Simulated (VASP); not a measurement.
Crystal: SrTa2As2.

```
As Sr Ta
1.0
     2.19025    3.79362    0.00000
    -2.19025    3.79362    0.00000
     0.00000    0.00000    7.38257
As Sr Ta
2 1 2
Cartesian
  -0.0002 2.5292 1.9195
  0.0002 5.0580 5.4631
  0.0000 0.0000 0.0000
  -0.0002 2.5292 4.5772
  0.0002 5.0580 2.8054
```

Base run:

```yaml
Program: VASP 6.6.1
Functional: PBE
Potentials_or_basis: VASP PAW PBE potentials, release 64 (As, Sr_sv, Ta_pv)
Cutoff: 500 eV
k_mesh: 5 × 5 × 3
Occupations: fermi-dirac, width 0.0461 eV
Spin: no spin polarisation
```

Its results: band gap on the k mesh zero (bands 21 and 22 overlap by 1.18 eV); pressure -6.0 GPa; largest force 1.186 eV/Å.

**Question.** The run is repeated on the same cell with these changes: dispersion from none to D4. What comes out?

**Answer.** Band gap on the k mesh zero (bands 21 and 22 overlap by 1.18 eV); pressure -8.0 GPa; largest force 1.191 eV/Å.

Dispersion adds attraction, which lowers the pressure at fixed volume and, as a term added to the energy, leaves the levels alone.

Caveats: spin-orbit coupling is left out, which moves the levels of the heavy elements; forces of over 1 eV/Å act on the atoms, so gaps and moduli don't describe the material at rest; the stress differs along the axes, from -8 to -2 GPa (at least some runs); the stress differs along the axes, from -10 to -3 GPa (at least some runs).

Wall times with 5 atoms in the input: PBE+D4 single point, 96 s; PBE single point, 2.1 min. They ran on one MPI rank of Intel Xeon 8481C. Launch command: `mpirun -np 1 vasp_std > vasp.out`. The times give a sense of scale, and aren't a controlled comparison. The hosts were shared with other jobs, which can slow a run.
